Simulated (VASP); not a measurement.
**NaFeCl3: relaxation of cell and atoms with PBE**

The system is NaFeCl3.

```
Na Fe Cl
1.0
     4.75711    0.00000    0.00000
     0.00000    4.75711    0.00000
     0.00000    0.00000    4.75711
Na Fe Cl
1 1 3
Direct
  0.50000 0.50000 0.50000
  0.00000 0.00000 0.00000
  0.50000 0.00000 0.00000
  0.00000 0.50000 0.00000
  0.00000 0.00000 0.50000
```

```json
{"Program": "VASP 6.6.1", "Task": "relaxation of cell and atoms", "Functional": "PBE", "Potentials or basis": "VASP PAW PBE potentials, release 64 (Na_pv, Fe, Cl)", "Cutoff": "600 eV", "k mesh": "8 × 8 × 8", "Occupations": "gaussian, width 0.1 eV", "Spin": "collinear spin, ferromagnetic start", "Starting moments": "[0.0, 3.57, 0.0, 0.0, 0.0] μB", "Dipole correction": "no", "Further INCAR settings": "ALGO = Normal; EDIFF = 1e-07; IBRION = 2; EDIFFG = -0.01; NSW = 100; ISIF = 3"}
```

| Quantity | Value |
| --- | --- |
| Relaxed volume | 23.38 Å³/atom |
| Relaxed cell | a = 4.890 Å, b = 4.890 Å, c = 4.890 Å, α = 90.00°, β = 90.00°, γ = 90.00° |
| Space group after relaxing (to 0.1 Å) | Pm-3m (No. 221) |
| Energy gained by relaxing | 20.2 meV/atom |
| Ionic steps | 3 |
| Pressure after relaxing | 0.0 GPa |
| Band gap on the k mesh | zero (filled and empty bands overlap) |
| Net moment | 4.00 μB per cell |
| Site moments | Na +0.00; Fe +3.54; Cl +0.10 μB |
| Valence electrons inside the program's atomic spheres | Na 5.97; Fe 6.63; Cl 5.14 |

The path:
```csv
step,energy change (eV),largest force (eV/Å),pressure (GPa),volume (Å³)
1,0.0000,0.0000,3.69,107.65
2,-0.0989,0.0000,0.45,115.56
3,-0.1008,0.0000,0.00,116.91
```

Final structure:
```xyz
5
Lattice="4.8898 0.0000 0.0000 0.0000 4.8898 0.0000 0.0000 0.0000 4.8898" Properties=species:S:1:pos:R:3 pbc="T T T"
Na    2.4449    2.4449    2.4449
Fe    0.0000    0.0000    0.0000
Cl    2.4449    0.0000    0.0000
Cl    0.0000    2.4449    0.0000
Cl    0.0000    0.0000    2.4449
```

Levels at points of the mesh, in eV from the Fermi level:
Spin up:
```tsv
k point	band 18	band 19	band 20	band 21	band 22	band 23
(0.00, 0.00, 0.00)	-2.73	-2.73	-2.73	1.85	2.09	6.11
(0.50, 0.00, 0.00)	-2.38	-2.38	-2.19	4.08	4.62	4.68
(0.50, 0.50, 0.00)	-2.37	-2.23	-0.37	4.43	6.05	6.05
(0.50, 0.50, 0.50)	-2.21	-0.36	-0.36	2.89	5.23	5.23
```
Spin down:
```csv
k point,band 13,band 14,band 15,band 16,band 17,band 18,band 19,band 20
"(0.00, 0.00, 0.00)",-2.61,-2.61,-2.61,-0.46,-0.46,-0.46,0.34,0.34
"(0.50, 0.00, 0.00)",-3.14,-2.71,-2.71,-0.44,0.18,0.18,0.34,0.91
"(0.50, 0.50, 0.00)",-3.51,-3.51,-2.11,0.19,0.19,0.34,0.54,2.42
"(0.50, 0.50, 0.50)",-2.10,-2.10,-2.10,0.36,0.36,0.36,2.42,2.42
```

Run time: 12 min on 1 thread of Oxide Virtual Turin-like Processor (shared host), peak memory 0.36 GiB.

Caveat: a cell with one magnetic atom can't hold antiferromagnetic order, which such compounds often take; semilocal functionals often make such compounds metallic where correlation or magnetic order opens a gap, which also shifts bond lengths. With open d or f shells a metallic result of PBE can be an artefact of self-interaction; +U or a hybrid may open a gap.
